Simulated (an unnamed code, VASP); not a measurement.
PIr2 in VASP and in the unnamed code

```
P Ir
1.0
     0.00000    2.75271    2.75271
     2.75271    0.00000    2.75271
     2.75271    2.75271    0.00000
P Ir
1 2
Direct
  0.00000 0.00000 0.00000
  0.25000 0.25000 0.25000
  0.75000 0.75000 0.75000
```

Alike in both runs: functional LDA; k mesh 14 × 14 × 14; occupations gaussian, width 0.1 eV; no spin polarisation.

The unnamed code relaxed the structure, and its values are those at the end. VASP's run is a single point on that final structure, the one shown.

|  | VASP | unnamed code |
| --- | --- | --- |
| version | VASP 6.6.1 | unnamed code |
| potentials or method | VASP PAW LDA potentials, release 64 (P, Ir_sv_GW) | scalar-relativistic, plane waves, PAW |
| plane-wave cutoff (eV) | 560 | 420 |
| valence electrons in the cell | 39 | 39 |

|  | VASP | unnamed code | unnamed code less VASP |
| --- | --- | --- | --- |
| gap on the k mesh at the Fermi level (eV) | none | none | - |
| pressure (GPa) | -0.4 | 0.0 | +0.38 |

LDA's correlation is that of Perdew and Zunger in VASP and of Perdew and Wang (1992) in the unnamed code. A gap of «none» marks a metal or a gap that the smearing closes.

Neither program's run includes spin-orbit coupling.

How long it took:

- unnamed code: 35 s of wall time on 1 thread of an Intel Xeon Platinum 8259CL (Skylake/Cascade Lake), started by `dft run input.yaml --threads 1 --pin off --max-ram 2560MiB --backend cpu --events-out ev --progress --plain --runs-dir out`.

Each run was timed once on a shared host, so it is rough. The unnamed code's time covers its whole relaxation, of 5 steps. The unnamed code was a development build. These times show the scale of the cost.
